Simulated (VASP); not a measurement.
# PtAuS (P1) in VASP: single point with PBEsol

Aim: the single point of PtAuS with PBEsol.

Program: VASP 6.6.1. These are calculated values, not measurements. Logs are shortened: lines on timing, memory, paths and dates and some standing lists are left out, and cuts for length are marked.

### 1 The cell of the first run

The typed cell holds 6 atoms: a = 4.473 Å, b = 4.473 Å, c = 5.793 Å, α = 90.00°, β = 90.00°, γ = 102.47°.

### 2 Single point, PBEsol

Input file INCAR:

```
SYSTEM = PtAuS
PREC     = Accurate       ! precision mode
ENCUT    = 400            ! plane-wave cutoff, eV
EDIFF    = 1E-6           ! SCF threshold, eV
ISMEAR   = -1             ! smearing method
SIGMA    = 0.1            ! smearing width, eV
LREAL    = .FALSE.        ! projectors in reciprocal space
LASPH    = .TRUE.         ! aspherical terms in the spheres
NELM     = 120            ! most SCF steps
ALGO     = Normal         ! electronic algorithm
ISIF     = 2              ! what is computed and relaxed
LWAVE    = .FALSE.        ! write WAVECAR
LCHARG   = .FALSE.        ! write CHGCAR
GGA      = PS             ! functional
NBANDS   = 36             ! bands
GGA_COMPAT= .FALSE.
```

Input file KPOINTS:

```
Automatic mesh
0
G
  3 3 3
  0 0 0
```

Input file POSCAR:

```
PtAuS
1.0
    2.8007530000      3.4876130000      0.0000000000
    2.8007530000     -3.4876130000      0.0000000000
    0.0000000000      0.0000000000     -5.7934360000
Au Pt S
2 2 2
Direct
    0.3813583057      0.6293431021      0.7279999296
    0.5774558854      0.3443976304      0.2588988642
    0.0085540559      0.0265425770      0.0157255556
    0.0302581497      0.0014840282      0.4967399312
    0.6613744654      0.2721976846      0.7430290073
    0.3554878989      0.7185889654      0.2616090003
```

Potentials or basis: VASP PAW PBE potentials, release 64 (Au, Pt, S).

On the command line:

```bash
cat potpaw_PBE.64/Au/POTCAR potpaw_PBE.64/Pt/POTCAR potpaw_PBE.64/S/POTCAR > POTCAR
mpirun -np 1 vasp_std > vasp.out
```

OUTCAR:

```text
SYSTEM = PtAuS
   PREC = Accurate
   ENCUT = 400
   EDIFF = 1E-6
   ISMEAR = -1
   LREAL = .FALSE.
   LASPH = .TRUE.
   NELM = 120
   ISIF = 2
   GGA = PS

 ion  position               nearest neighbor table
   1  0.381  0.629  0.728-   5 2.23   6 2.74   4 2.86   5 2.88   6 3.12   3 3.16   4 3.20   2 3.20
                             3 3.30   4 3.30   3 3.41   2 3.51
   2  0.577  0.344  0.259-   6 2.12   6 2.76   5 2.86   4 2.94   3 2.98   3 2.99   5 3.04   4 3.11
                             1 3.20   4 3.47   1 3.51   3 3.53
   3  0.009  0.027  0.016-   5 2.62   6 2.69   4 2.79   2 2.98   2 2.99   4 3.01   1 3.16   1 3.30
                             1 3.41   2 3.53
   4  0.030  0.001  0.497-   6 2.52   5 2.66   3 2.79   1 2.86   2 2.94   3 3.01   2 3.11   1 3.20
                             1 3.30   2 3.47
   5  0.661  0.272  0.743-   1 2.23   3 2.62   4 2.66   2 2.86   1 2.88   2 3.04
   6  0.355  0.719  0.262-   2 2.12   4 2.52   3 2.69   1 2.74   2 2.76   1 3.12

  LATTYP: Found a base centered orthorhombic cell.
 ALAT       =     5.6015060000
 B/A-ratio  =     1.2452411905
 C/A-ratio  =     1.0342639997

  Lattice vectors:

 A1 = (   2.8007530000,   3.4876130000,   0.0000000000)
 A2 = (   2.8007530000,  -3.4876130000,   0.0000000000)
 A3 = (   0.0000000000,   0.0000000000,  -5.7934360000)

Analysis of symmetry for initial positions (statically):
=====================================================================
 Subroutine PRICEL returns:
 Original cell was already a primitive cell.

 Routine SETGRP: Setting up the symmetry group for a
 base centered orthorhombic supercell.

 Subroutine GETGRP returns: Found  1 space group operations
 (whereof  1 operations were pure point group operations)
 out of a pool of  8 trial point group operations.

The static configuration has the point symmetry C_1 .

Analysis of symmetry for dynamics (positions and initial velocities):
=====================================================================
 Subroutine PRICEL returns:
 Original cell was already a primitive cell.

 Routine SETGRP: Setting up the symmetry group for a
 base centered orthorhombic supercell.

 Subroutine GETGRP returns: Found  1 space group operations
 (whereof  1 operations were pure point group operations)
 out of a pool of  8 trial point group operations.

The dynamic configuration has the point symmetry C_1 .

 Subroutine INISYM returns: Found  1 space group operations
 (whereof  1 operations are pure point group operations),
 and found     1 'primitive' translations

----------------------------------------------------------------------------------------

                                     Primitive cell

  volume of cell :     113.1799

  direct lattice vectors                    reciprocal lattice vectors
     2.800753000  3.487613000  0.000000000     0.178523419  0.143364530  0.000000000
     2.800753000 -3.487613000  0.000000000     0.178523419 -0.143364530  0.000000000
     0.000000000  0.000000000 -5.793436000     0.000000000  0.000000000 -0.172609139

  length of vectors
     4.472992489  4.472992489  5.793436000     0.228962878  0.228962878  0.172609139

  position of ions in fractional coordinates (direct lattice)
     0.381358306  0.629343102  0.727999930
     0.577455885  0.344397630  0.258898864
     0.008554056  0.026542577  0.015725556
     0.030258150  0.001484028  0.496739931
     0.661374465  0.272197685  0.743029007
     0.355487899  0.718588965  0.261609000

  ion indices of the primitive-cell ions
   primitive index   ion index
                 1           1
                 2           2
                 3           3
                 4           4
                 5           5
                 6           6

----------------------------------------------------------------------------------------

 KPOINTS: Automatic mesh

Automatic generation of k-mesh.
 Grid dimensions read from file:
 generate k-points for:    3    3    3

 Generating k-lattice:

  Cartesian coordinates                     Fractional coordinates (reciprocal lattice)
     0.059507806  0.047788177  0.000000000     0.333333333 -0.000000000  0.000000000
     0.059507806 -0.047788177  0.000000000    -0.000000000  0.333333333  0.000000000
     0.000000000  0.000000000 -0.057536380     0.000000000  0.000000000  0.333333333

  Length of vectors
     0.076320959  0.076320959  0.057536380

  Shift w.r.t. Gamma in fractional coordinates (k-lattice)
     0.000000000  0.000000000  0.000000000

 Subroutine IBZKPT returns following result:
 ===========================================

 Found     14 irreducible k-points:

 Following reciprocal coordinates:
            Coordinates               Weight
  0.000000  0.000000  0.000000      1.000000
  0.333333  0.000000  0.000000      2.000000
  0.000000  0.333333  0.000000      2.000000
  0.333333  0.333333  0.000000      2.000000
 -0.333333  0.333333  0.000000      2.000000
  0.000000  0.000000  0.333333      2.000000
  0.333333  0.000000  0.333333      2.000000
 -0.333333 -0.000000  0.333333      2.000000
  0.000000  0.333333 -0.333333      2.000000
 -0.000000 -0.333333 -0.333333      2.000000
  0.333333  0.333333  0.333333      2.000000
 -0.333333 -0.333333  0.333333      2.000000
 -0.333333  0.333333  0.333333      2.000000
  0.333333 -0.333333  0.333333      2.000000
   k-points           NKPTS =     14   k-points in BZ     NKDIM =     14   number of bands    NBANDS=     36
   number of dos      NEDOS =    301   number of ions     NIONS =      6
   total plane-waves  NPLWV =  36000
   dimension x,y,z NGX =    30 NGY =   30 NGZ =   40
   dimension x,y,z NGXF=    60 NGYF=   60 NGZF=   80
   ions per type =               2   2   2
   NGX,Y,Z   is equivalent  to a cutoff of  11.15, 11.15, 11.48 a.u.
   NGXF,Y,Z  is equivalent  to a cutoff of  22.30, 22.30, 22.96 a.u.
 SYSTEM =  PtAuS
   PREC   = accura    normal or accurate (medium, high low for compatibility)
   ISTART =      0    job   : 0-new  1-cont  2-samecut
   ICHARG =      2    charge: 1-file 2-atom 10-const
   ISPIN  =      1    spin polarized calculation?
   LNONCOLLINEAR =      F non collinear calculations
   LSORBIT =      F    spin-orbit coupling
   LASPH  =      T    aspherical Exc in radial PAW
   ENCUT  =  400.0 eV  29.40 Ry    5.42 a.u.   7.29  7.29  9.45*2*pi/ulx,y,z
   NELM   =    120;   NELMIN=  2; NELMDL= -5     # of ELM steps
   EDIFF  = 0.1E-05   stopping-criterion for ELM
   LREAL  =      F    real-space projection
   EDIFFG = 0.1E-04   stopping-criterion for IOM
   NSW    =      0    number of steps for IOM
   IBRION =     -1    ionic relax: 0-MD 1-quasi-New 2-CG
   NFREE  =      0    steps in history (QN), initial steepest desc. (CG)
   ISIF   =      2    stress and relaxation
   ISYM   =      2    0-nonsym 1-usesym 2-fastsym
   POTIM  = 0.5000    time-step for ionic-motion
   TEBEG  =    0.0;   TEEND  =   0.0 temperature during run
   PSTRESS=    0.0 pullay stress
   NELECT =      54.0000    total number of electrons
   NUPDOWN=      -1.0000    fix difference up-down
   EMIN   =  10.00;   EMAX   =-10.00  energy-range for DOS
   EFERMI =   0.00;   METHOD = LEGACY
   ISMEAR =    -1;   SIGMA  =   0.10  broadening in eV -4-tet -1-fermi 0-gaus
   EFERMI_NEDOS =   21; number of points for ismear=-14 and -15
   IALGO  =     38    algorithm
   IMIX   =      4    mixing-type and parameters
     AMIX     =   0.40;   BMIX     =  1.00
     AMIX_MAG =   1.60;   BMIX_MAG =  1.00
  volume/ion in A,a.u.               =      18.86       127.30
  Fermi-wavevector in a.u.,A,eV,Ry     =   1.279233  2.417400 22.265077  1.636437
  Thomas-Fermi vector in A             =   2.411730
   LORBIT       =      0    0 simple, 1 ext, 2 COOP (PROOUT), +10 PAW based schemes
   GGA     = PS    functional components
   LHFCALC =     F    Hartree Fock is set to
   AEXX    =    0.0000 exact exchange contribution
   IVDW    =     0    specifies the selected vdW correction
   LEPSILON=     F    determine dielectric tensor
   LRPA    =     F    only Hartree local field effects (RPA)
 non-spin polarized calculation
  energy-cutoff  :      400.00
  volume of cell :      113.18
 maximum number of plane-waves:      2073
 NGX is ok and might be reduce to    30
   NGX = 15   NGY = 15   NGZ = 19

 number of electron      54.0000001 magnetization

 Free energy of the ion-electron system (eV)
  ---------------------------------------------------
  ext. energy  EPLUGINS =         0.00000000
  ---------------------------------------------------
  free energy    TOTEN  =       -26.53010549 eV

  energy without entropy =      -26.36634261  energy(sigma->0) =      -26.44822405

 E-fermi :   6.8661     XC(G=0): -11.5733

 val. band max:        6.8157231313   @ k =   0.0000   0.0000   0.0000
 cond. band min:       6.8783881900   @ k =  -0.0000  -0.3333  -0.3333
 fundamental gap:      0.0626650586
 Fermi energy:         6.8660936058

 k-point     1 :       0.0000    0.0000    0.0000
  band No.  band energies     occupation
      1      -7.5442      2.00000
      2      -6.5990      2.00000
      3      -0.2187      2.00000
      4       0.6737      2.00000
      5       0.8281      2.00000
      6       0.9497      2.00000
[... 28 lines left out ...]
     35      14.0540      0.00000
     36      14.3820      0.00000

 k-point     2 :       0.3333    0.0000    0.0000
  band No.  band energies     occupation
      1      -7.3233      2.00000
      2      -6.6435      2.00000
      3      -0.5377      2.00000
      4       0.5645      2.00000
      5       1.0109      2.00000
      6       1.1422      2.00000
[... 28 lines left out ...]
     35      13.2574      0.00000
     36      14.0696      0.00000

 k-point     3 :       0.0000    0.3333    0.0000
  band No.  band energies     occupation
      1      -7.1987      2.00000
      2      -6.6111      2.00000
      3      -0.6762      2.00000
      4       0.4837      2.00000
      5       0.6667      2.00000
      6       1.2990      2.00000
[... 28 lines left out ...]
     35      13.0799      0.00000
     36      13.9255      0.00000

 k-point     4 :       0.3333    0.3333    0.0000
  band No.  band energies     occupation
      1      -7.0911      2.00000
      2      -6.5613      2.00000
      3      -0.5398      2.00000
      4       0.3240      2.00000
      5       1.0020      2.00000
      6       1.1685      2.00000
[... 28 lines left out ...]
     35      13.1654      0.00000
     36      13.7270      0.00000

 k-point     5 :      -0.3333    0.3333    0.0000
  band No.  band energies     occupation
      1      -7.0675      2.00000
      2      -6.6185      2.00000
      3      -0.7942      2.00000
      4       0.3497      2.00000
      5       0.8974      2.00000
      6       1.5334      2.00000
[... 265 lines left out ...]
 k-point    12 :      -0.3333   -0.3333    0.3333
  band No.  band energies     occupation
      1      -7.0170      2.00000
      2      -6.5607      2.00000
      3      -0.4558      2.00000
      4       0.1912      2.00000
      5       0.7204      2.00000
      6       0.9208      2.00000
[... 28 lines left out ...]
     35      13.5805      0.00000
     36      14.0914      0.00000

 k-point    13 :      -0.3333    0.3333    0.3333
  band No.  band energies     occupation
      1      -7.0152      2.00000
      2      -6.5869      2.00000
      3      -0.7231      2.00000
      4      -0.1418      2.00000
      5       0.8992      2.00000
      6       1.0716      2.00000
[... 28 lines left out ...]
     35      13.1375      0.00000
     36      13.5406      0.00000

 k-point    14 :       0.3333   -0.3333    0.3333
  band No.  band energies     occupation
      1      -7.0138      2.00000
      2      -6.5876      2.00000
      3      -0.7219      2.00000
      4      -0.1769      2.00000
      5       0.9445      2.00000
      6       1.0556      2.00000
[... 28 lines left out ...]
     35      13.1319      0.00000
     36      13.6583      0.00000

------------------------ aborting loop because EDIFF is reached ----------------------------------------

  FORCE on cell =-STRESS in cart. coord.  units (eV):
  Direction    XX          YY          ZZ          XY          YZ          ZX
  --------------------------------------------------------------------------------------
  -------------------------------------------------------------------------------------
  Total       -4.4019497     -5.1773390     -6.6349399     -2.8021185     -0.4696962      0.1776940
  in kB      -62.3141035    -73.2905326    -93.9243649    -39.6668559     -6.6490302      2.5154411
  external PRESSURE =     -76.5096670 kB  Pullay stress =       0.0000000 kB

 VOLUME and BASIS-vectors are now :
 -----------------------------------------------------------------------------
  energy-cutoff  :      400.00
  volume of cell :      113.18
      direct lattice vectors                 reciprocal lattice vectors
     2.800753000  3.487613000  0.000000000     0.178523419  0.143364530  0.000000000
     2.800753000 -3.487613000  0.000000000     0.178523419 -0.143364530  0.000000000
     0.000000000  0.000000000 -5.793436000     0.000000000  0.000000000 -0.172609139

 POSITION                                       TOTAL-FORCE (eV/Angst)
 -----------------------------------------------------------------------------------
      2.83073     -0.86487     -4.21762         0.214541     -1.893805     -0.209722
      2.58188      0.81282     -1.49991        -0.592345      3.430391      0.243251
      0.09830     -0.06274     -0.09110        -0.112596     -0.199089      0.525947
      0.08890      0.10035     -2.87783        -0.149787     -0.077503     -0.449519
      2.61470      1.35730     -4.30469        -0.258958      3.580803     -0.399880
      3.00822     -1.26636     -1.51562         0.899145     -4.840798      0.289923
 -----------------------------------------------------------------------------------
    total drift:                               -0.000102     -0.000164      0.000091

  FREE ENERGIE OF THE ION-ELECTRON SYSTEM (eV)
  ---------------------------------------------------
  free  energy   TOTEN  =       -26.5301054935 eV

  energy  without entropy=      -26.3663426098  energy(sigma->0) =      -26.44822405
```

Wall time 56 s (1 thread of Intel Xeon 8481C, shared host); peak memory 0.19 GiB.

Results:

```
Free energy            : -26.5301 eV
Pressure               : -7.7 GPa
Largest force          : 4.932 eV/Å
Band gap on the k mesh : zero (bands 27 and 28 overlap by 0.53 eV)
```

Forces in eV/Å, atoms in the order of the input:
```
Au   0.215 -1.894 -0.210
Au  -0.592  3.430  0.243
Pt  -0.113 -0.199  0.526
Pt  -0.150 -0.078 -0.450
S   -0.259  3.581 -0.400
S    0.899 -4.841  0.290
```

Stress tensor (GPa, compression positive):
```
-6.23 -3.97  0.25
-3.97 -7.33 -0.66
 0.25 -0.66 -9.39
```

Caveat: the k points lie up to 0.48 Å⁻¹ apart, too coarse for converged energies and pressures of a metal; the PAW data sets were made with another functional, which shifts forces and pressure a little; spin-orbit coupling is left out, which moves the levels of the heavy elements.

The gap in the log of VASP goes by the Fermi energy; the results here count the filled bands.